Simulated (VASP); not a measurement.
# PbS (Pm-3m) in VASP: settings compared

PbS is run at these levels: PBEsol+D4, revPBE+D3(BJ), PBE+D3(BJ), PBE+D4, RPBE+D4; tasks: single point.

All numbers are computed with VASP 6.6.1; they aren't measurements. Logs are shortened: lines on timing, memory, paths and dates and some standing lists are left out, and cuts for length are marked.

## (1) The cell of the first run

It takes space group Pm-3m (No. 221, cubic). Conventional cell: a = 3.545 Å, b = 3.545 Å, c = 3.545 Å, α = 90.00°, β = 90.00°, γ = 90.00°. Pb (site symmetry m-3m) has 8 S at 3.07 Å and 6 Pb at 3.54 Å within 4.0 Å. S (site symmetry m-3m) has 8 Pb at 3.07 Å and 6 S at 3.54 Å within 4.0 Å.

## (2) Single point, PBEsol+D4

INCAR

```
SYSTEM = PbS
PREC = Accurate
ENCUT = 520
EDIFF = 1E-6
ISMEAR = -1
SIGMA = 0.05
LREAL = .False.
LASPH = .True.
NELM = 80
ALGO = Normal
ISIF = 2
LWAVE = .False.
LCHARG = .False.
GGA = PS
IVDW = 13
NBANDS = 17
```

KPOINTS

```
Automatic mesh
0
Gamma
  7 7 7
  0 0 0
```

POSCAR

```
PbS
1.0
    3.5449000524      0.0000000000      0.0000000000
    0.0000000000      3.5449000524      0.0000000000
    0.0000000000      0.0000000000      3.5449000524
Pb S
1 1
Direct
    0.0000000000      0.0000000000      0.0000000000
    0.5000000000      0.5000000000      0.5000000000
```

Potentials or basis: VASP PAW PBE potentials, release 64 (Pb_d, S).

Run with:

```
$ cat potpaw_PBE.64/Pb_d/POTCAR potpaw_PBE.64/S/POTCAR > POTCAR
$ mpirun -np 1 vasp_std > vasp.out
```

OUTCAR:

```text
SYSTEM = PbS
   PREC = Accurate
   ENCUT = 520
   EDIFF = 1E-6
   ISMEAR = -1
   LREAL = .False.
   LASPH = .True.
   NELM = 80
   ISIF = 2
   GGA = PS
   IVDW = 13

 ion  position               nearest neighbor table
   1  0.000  0.000  0.000-   2 3.07   2 3.07   2 3.07   2 3.07   2 3.07   2 3.07   2 3.07   2 3.07

   2  0.500  0.500  0.500-   1 3.07   1 3.07   1 3.07   1 3.07   1 3.07   1 3.07   1 3.07   1 3.07

  LATTYP: Found a simple cubic cell.
 ALAT       =     3.5449000524

  Lattice vectors:

 A1 = (   3.5449000524,   0.0000000000,   0.0000000000)
 A2 = (   0.0000000000,   3.5449000524,   0.0000000000)
 A3 = (   0.0000000000,   0.0000000000,   3.5449000524)

Analysis of symmetry for initial positions (statically):
=====================================================================
 Subroutine PRICEL returns:
 Original cell was already a primitive cell.

 Routine SETGRP: Setting up the symmetry group for a
 simple cubic supercell.

 Subroutine GETGRP returns: Found 48 space group operations
 (whereof 48 operations were pure point group operations)
 out of a pool of 48 trial point group operations.

The static configuration has the point symmetry O_h .

Analysis of symmetry for dynamics (positions and initial velocities):
=====================================================================
 Subroutine PRICEL returns:
 Original cell was already a primitive cell.

 Routine SETGRP: Setting up the symmetry group for a
 simple cubic supercell.

 Subroutine GETGRP returns: Found 48 space group operations
 (whereof 48 operations were pure point group operations)
 out of a pool of 48 trial point group operations.

The dynamic configuration has the point symmetry O_h .

 Subroutine INISYM returns: Found 48 space group operations
 (whereof 48 operations are pure point group operations),
 and found     1 'primitive' translations

----------------------------------------------------------------------------------------

                                     Primitive cell

  volume of cell :      44.5463

  direct lattice vectors                    reciprocal lattice vectors
     3.544900052  0.000000000  0.000000000     0.282095400  0.000000000  0.000000000
     0.000000000  3.544900052  0.000000000     0.000000000  0.282095400  0.000000000
     0.000000000  0.000000000  3.544900052     0.000000000  0.000000000  0.282095400

  length of vectors
     3.544900052  3.544900052  3.544900052     0.282095400  0.282095400  0.282095400

  position of ions in fractional coordinates (direct lattice)
[... 74 lines left out ...]
   EDIFF  = 0.1E-05   stopping-criterion for ELM
   LREAL  =      F    real-space projection
   EDIFFG = 0.1E-04   stopping-criterion for IOM
   NSW    =      0    number of steps for IOM
   IBRION =     -1    ionic relax: 0-MD 1-quasi-New 2-CG
   NFREE  =      0    steps in history (QN), initial steepest desc. (CG)
   ISIF   =      2    stress and relaxation
   ISYM   =      2    0-nonsym 1-usesym 2-fastsym
   POTIM  = 0.5000    time-step for ionic-motion
   TEBEG  =    0.0;   TEEND  =   0.0 temperature during run
   PSTRESS=    0.0 pullay stress
   NELECT =      20.0000    total number of electrons
   NUPDOWN=      -1.0000    fix difference up-down
   EMIN   =  10.00;   EMAX   =-10.00  energy-range for DOS
   EFERMI =   0.00;   METHOD = LEGACY
   ISMEAR =    -1;   SIGMA  =   0.05  broadening in eV -4-tet -1-fermi 0-gaus
   EFERMI_NEDOS =   21; number of points for ismear=-14 and -15
   IALGO  =     38    algorithm
   IMIX   =      4    mixing-type and parameters
     AMIX     =   0.40;   BMIX     =  1.00
     AMIX_MAG =   1.60;   BMIX_MAG =  1.00
  volume/ion in A,a.u.               =      22.27       150.31
  Fermi-wavevector in a.u.,A,eV,Ry     =   1.253567  2.368898 21.380601  1.571430
  Thomas-Fermi vector in A             =   2.387414
   LORBIT       =      0    0 simple, 1 ext, 2 COOP (PROOUT), +10 PAW based schemes
   GGA     = PS    functional components
   LHFCALC =     F    Hartree Fock is set to
   AEXX    =    0.0000 exact exchange contribution
   IVDW    =    13    specifies the selected vdW correction
   LEPSILON=     F    determine dielectric tensor
   LRPA    =     F    only Hartree local field effects (RPA)
 non-spin polarized calculation
  energy-cutoff  :      520.00
  volume of cell :       44.55
 maximum number of plane-waves:      1217
 NGX is ok and might be reduce to    28
   NGX = 13   NGY = 13   NGZ = 13

 number of electron      20.0000002 magnetization

 Free energy of the ion-electron system (eV)
  ---------------------------------------------------
  ext. energy  EPLUGINS =         0.00000000
  ---------------------------------------------------
  free energy    TOTEN  =        -9.01907146 eV

  energy without entropy =       -9.01156712  energy(sigma->0) =       -9.01531929

 E-fermi :   7.0003     XC(G=0): -10.7971

 val. band max:        6.9599982453   @ k =   0.1429   0.1429   0.1429
 cond. band min:       7.0056721969   @ k =   0.2857   0.1429   0.1429
 fundamental gap:      0.0456739516
 Fermi energy:         7.0002594786

 k-point     1 :       0.0000    0.0000    0.0000
  band No.  band energies     occupation
      1      -9.7536      2.00000
      2      -9.7536      2.00000
      3      -9.4749      2.00000
      4      -9.4749      2.00000
      5      -9.4749      2.00000
      6      -6.7758      2.00000
[... 377 lines left out ...]
      4      -9.4113      2.00000
      5      -9.4113      2.00000
      6      -4.0190      2.00000
[... 9 lines left out ...]
     16      20.5744      0.00000
     17      24.1383      0.00000

------------------------ aborting loop because EDIFF is reached ----------------------------------------

  DFT-D4 for vdW energy calculation

  Edisp (eV):   -0.50420

  FORCE on cell =-STRESS in cart. coord.  units (eV):
  Direction    XX          YY          ZZ          XY          YZ          ZX
  --------------------------------------------------------------------------------------
  -------------------------------------------------------------------------------------
  Total      -0.01176    -0.01176    -0.01176     0.00000     0.00000     0.00000
  in kB      -0.42305    -0.42305    -0.42305     0.00000     0.00000     0.00000
  external pressure =       -0.42 kB  Pullay stress =        0.00 kB

 VOLUME and BASIS-vectors are now :
 -----------------------------------------------------------------------------
  energy-cutoff  :      520.00
  volume of cell :       44.55
      direct lattice vectors                 reciprocal lattice vectors
     3.544900052  0.000000000  0.000000000     0.282095400  0.000000000  0.000000000
     0.000000000  3.544900052  0.000000000     0.000000000  0.282095400  0.000000000
     0.000000000  0.000000000  3.544900052     0.000000000  0.000000000  0.282095400

 POSITION                                       TOTAL-FORCE (eV/Angst)
 -----------------------------------------------------------------------------------
      0.00000      0.00000      0.00000         0.000000      0.000000      0.000000
      1.77245      1.77245      1.77245         0.000000      0.000000      0.000000
 -----------------------------------------------------------------------------------
    total drift:                               -0.000000      0.000000      0.000000

  FREE ENERGIE OF THE ION-ELECTRON SYSTEM (eV)
  ---------------------------------------------------
  free  energy   TOTEN  =        -9.5232731215 eV

  energy  without entropy=       -9.5157687824  energy(sigma->0) =       -9.51952095
```

OSZICAR:

```text
N       E                     dE             d eps       ncg     rms          rms(c)
DAV:   1     0.160729976599E+03    0.16073E+03   -0.96877E+03   680   0.128E+03
DAV:   2     0.253764692424E+01   -0.15819E+03   -0.15257E+03   713   0.333E+02
DAV:   3    -0.921142757044E+01   -0.11749E+02   -0.11600E+02   887   0.946E+01
DAV:   4    -0.949563996232E+01   -0.28421E+00   -0.28391E+00   864   0.149E+01
DAV:   5    -0.950484231067E+01   -0.92023E-02   -0.92017E-02  1008   0.267E+00    0.467E+00
DAV:   6    -0.902823489908E+01    0.47661E+00   -0.12415E+00  1078   0.921E+00    0.323E+00
DAV:   7    -0.902356339318E+01    0.46715E-02   -0.85693E-02   781   0.162E+00    0.179E+00
DAV:   8    -0.901916269674E+01    0.44007E-02   -0.97369E-03   860   0.871E-01    0.181E-01
DAV:   9    -0.901904956118E+01    0.11314E-03   -0.81963E-04   917   0.196E-01    0.664E-02
DAV:  10    -0.901907725989E+01   -0.27699E-04   -0.10519E-04   813   0.701E-02    0.383E-02
DAV:  11    -0.901907224133E+01    0.50186E-05   -0.10534E-05   869   0.231E-02    0.919E-03
DAV:  12    -0.901907145823E+01    0.78309E-06   -0.25124E-06   758   0.751E-03
   1 F= -.95232731E+01 E0= -.95195210E+01  d E =-.750434E-02
```

Wall time 17 s (1 thread of Intel Xeon Platinum 8259CL at 2.50GHz (Skylake/Cascade Lake), shared host); peak memory 0.16 GiB.

What came out:

```
Free energy                : -9.5233 eV
Pressure                   : 0.0 GPa
Band gap on the k mesh     : zero (band 10 reaches 7.01 eV, above the bottom of band 11 at 6.77 eV)
Dispersion energy per atom : -0.252 eV
```

Levels at points of the mesh, in eV from the Fermi level:
| k point | band 8 | band 9 | band 10 | band 11 | band 12 | band 13 |
| --- | --- | --- | --- | --- | --- | --- |
| (0.00, 0.00, 0.00) | -1.81 | -1.81 | -1.81 | 5.33 | 5.33 | 7.24 |

Caveat: the PAW data sets were made with another functional, which shifts forces and pressure a little; spin-orbit coupling is left out, which moves the levels of the heavy elements; pairwise dispersion overbinds metals, which lowers pressure and volume.

## (3) Single point, revPBE+D3(BJ)

This run uses another cell than the first one, of 23.01 Å³/atom, 1.033 times its volume.

INCAR

```
PREC = Accurate ; ENCUT = 520
EDIFF = 1E-6 ; ISMEAR = -1
SIGMA = 0.05 ; LREAL = F
LASPH = T ; NELM = 80
ALGO = Normal ; ISIF = 2
LWAVE = F ; LCHARG = F
GGA = RE ; IVDW = 12
NBANDS = 17
```

KPOINTS

```
regular mesh
0
Gamma
  7 7 7
```

POSCAR

```
PbS
1.0
    3.5833332727      0.0000000000      0.0000000000
    0.0000000000      3.5833332727      0.0000000000
    0.0000000000      0.0000000000      3.5833332727
Pb S
1 1
Direct
    0.0000000000      0.0000000000      0.0000000000
    0.5000000000      0.5000000000      0.5000000000
```

Potentials or basis: VASP PAW PBE potentials, release 64 (Pb_d, S).

Run with:

```
$ cat potpaw_PBE.64/Pb_d/POTCAR potpaw_PBE.64/S/POTCAR > POTCAR
$ mpirun -np 1 vasp_std > vasp.out
```

Wall time 19 s (1 thread of Intel Xeon Platinum 8259CL at 2.50GHz (Skylake/Cascade Lake), shared host); peak memory 0.16 GiB.

Results (log left out):

```
Free energy                : -9.0708 eV
Pressure                   : -0.1 GPa
Band gap on the k mesh     : zero (filled and empty bands overlap)
Dispersion energy per atom : -0.746 eV
```

Levels at points of the mesh, in eV from the Fermi level:
```
           k point  band 7  band 8  band 9  band 10  band 11  band 12  band 13  band 14
(0.00, 0.00, 0.00)   -6.47   -1.69   -1.69    -1.69     5.50     5.50     7.07     7.07
```

Caveat: the PAW data sets were made with another functional, which shifts forces and pressure a little; spin-orbit coupling is left out, which moves the levels of the heavy elements; pairwise dispersion overbinds metals, which lowers pressure and volume.

## (4) Single point, PBE+D3(BJ)

This run uses another cell than the first one, of 23.27 Å³/atom, 1.045 times its volume.

INCAR

```
ALGO = Normal ; EDIFF = 1E-6
ENCUT = 520 ; GGA = PE
ISIF = 2 ; ISMEAR = -1
IVDW = 12 ; LASPH = T
LCHARG = F ; LREAL = F
LWAVE = F ; NBANDS = 17
NELM = 80 ; PREC = Accurate
SIGMA = 0.05
```

KPOINTS

```
k-points
0
Gamma
  7 7 7
```

POSCAR

```
PbS
1.0
    3.5969199961      0.0000000000      0.0000000000
    0.0000000000      3.5969199961      0.0000000000
    0.0000000000      0.0000000000      3.5969199961
Pb S
1 1
Direct
    0.0000000000      0.0000000000      0.0000000000
    0.5000000000      0.5000000000      0.5000000000
```

Run with:

```
$ cat potpaw_PBE.64/Pb_d/POTCAR potpaw_PBE.64/S/POTCAR > POTCAR
$ mpirun -np 1 vasp_std > vasp.out
```

Wall time 18 s (1 thread of Intel Xeon Platinum 8259CL at 2.50GHz (Skylake/Cascade Lake), shared host); peak memory 0.17 GiB.

Results (log left out):

```
Free energy                : -9.0223 eV
Pressure                   : -0.1 GPa
Band gap on the k mesh     : zero (filled and empty bands overlap)
Dispersion energy per atom : -0.392 eV
```

Levels at points of the mesh, in eV from the Fermi level:
| k point | band 7 | band 8 | band 9 | band 10 | band 11 | band 12 | band 13 | band 14 |
| --- | --- | --- | --- | --- | --- | --- | --- | --- |
| (0.00, 0.00, 0.00) | -6.52 | -1.65 | -1.65 | -1.65 | 5.51 | 5.51 | 6.96 | 6.96 |

Caveat: spin-orbit coupling is left out, which moves the levels of the heavy elements; pairwise dispersion overbinds metals, which lowers pressure and volume.

## (5) Single point, PBE+D4

This run uses another cell than the first one, of 23.36 Å³/atom, 1.049 times its volume.

INCAR

```
SYSTEM = PbS
PREC     = Accurate       ! precision mode
ENCUT    = 520            ! plane-wave cutoff, eV
EDIFF    = 1E-7           ! SCF threshold, eV
ISMEAR   = -1             ! smearing method
SIGMA    = 0.05           ! smearing width, eV
LREAL    = .FALSE.        ! projectors in reciprocal space
LASPH    = .TRUE.         ! aspherical terms in the spheres
NELM     = 60             ! most SCF steps
ALGO     = Normal         ! electronic algorithm
ISIF     = 2              ! what is computed and relaxed
LWAVE    = .FALSE.        ! write WAVECAR
LCHARG   = .FALSE.        ! write CHGCAR
GGA      = PE             ! functional
IVDW     = 13             ! dispersion correction
NBANDS   = 17             ! bands
```

KPOINTS

```
regular mesh
0
G
  7 7 7
  0 0 0
```

POSCAR

```
PbS
1.0
    3.6017392118      0.0000000000      0.0000000000
    0.0000000000      3.6017392118      0.0000000000
    0.0000000000      0.0000000000      3.6017392118
Pb S
1 1
Direct
    0.0000000000      0.0000000000      0.0000000000
    0.5000000000      0.5000000000      0.5000000000
```

Run with:

```
$ cat potpaw_PBE.64/Pb_d/POTCAR potpaw_PBE.64/S/POTCAR > POTCAR
$ mpirun -np 1 vasp_std > vasp.out
```

Wall time 22 s (1 thread of Intel Xeon Platinum 8259CL at 2.50GHz (Skylake/Cascade Lake), shared host); peak memory 0.15 GiB.

It converged, with:

| Quantity | Value |
| --- | --- |
| Free energy | -9.0830 eV |
| Pressure | -0.1 GPa |
| Dispersion energy per atom | -0.421 eV |

Levels at points of the mesh, in eV from the Fermi level:
```tsv
k point	band 6	band 7	band 8	band 9	band 10	band 11	band 12	band 13	band 14	band 15
(0.00, 0.00, 0.00)	-13.37	-6.53	-1.64	-1.64	-1.64	5.51	5.51	6.92	6.92	6.92
```

Caveat: spin-orbit coupling is left out, which moves the levels of the heavy elements; pairwise dispersion overbinds metals, which lowers pressure and volume.

(Continued in part 2 of 2.)
